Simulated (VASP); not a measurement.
MoS2: single point with PBE+D3(BJ)

Crystal: MoS2.

```
Mo S
1.0
     3.11790    0.00000    0.00000
    -1.55895    2.70018    0.00000
     0.00000    0.00000   13.18440
Mo S
2 4
Direct
  0.66667 0.33333 0.25014
  0.33333 0.66667 0.74986
  0.33333 0.66667 0.37960
  0.66667 0.33333 0.87931
  0.33333 0.66667 0.12069
  0.66667 0.33333 0.62040
```

```json
{
  "Program": "VASP 6.6.1",
  "Task": "single point",
  "Functional": "PBE",
  "Dispersion": "D3(BJ)",
  "Potentials or basis": "VASP PAW PBE potentials, release 64 (Mo_sv, S)",
  "Cutoff": "520 eV",
  "k mesh": "12 × 12 × 4",
  "Occupations": "gaussian, width 0.05 eV",
  "Spin": "no spin polarisation"
}
```

| Item | Value |
| --- | --- |
| Pressure | -9.7 GPa |
| Largest force | 2.005 eV/Å |
| Band gap on the k mesh | 0.97 eV (least direct gap 1.74 eV) |
| Dispersion energy per atom | -0.409 eV |

Forces in eV/Å, atoms in the order of the input:
```
Mo   0.000  0.000 -0.001
Mo   0.000  0.000  0.001
S    0.000  0.000 -2.005
S    0.000  0.000 -2.004
S    0.000  0.000  2.004
S    0.000  0.000  2.005
```

Stress tensor (GPa, compression positive):
```
 -3.71   0.00   0.00
  0.00  -3.71   0.00
  0.00   0.00 -21.71
```

Levels at points of the mesh, in eV from the valence-band top:
| k point | band 24 | band 25 | band 26 | band 27 | band 28 | band 29 |
| --- | --- | --- | --- | --- | --- | --- |
| (0.00, 0.00, 0.00) | -0.94 | -0.94 | -0.21 | 2.58 | 2.58 | 2.68 |
| (0.50, 0.00, 0.00) | -0.89 | -0.71 | -0.55 | 2.42 | 2.43 | 2.44 |
| (0.00, 0.00, 0.50) | -0.96 | -0.46 | -0.46 | 2.62 | 2.62 | 2.62 |
| (0.50, 0.00, 0.50) | -0.89 | -0.63 | -0.63 | 2.43 | 2.43 | 2.60 |

Wall time 7.1 min on 1 thread of AMD EPYC (Zen 3) (shared host), peak memory 0.34 GiB.

Caveat: the stress differs along the axes, from -22 to -4 GPa; forces of over 1 eV/Å act on the atoms, so gaps and moduli don't describe the material at rest. A k mesh can miss the band edges.
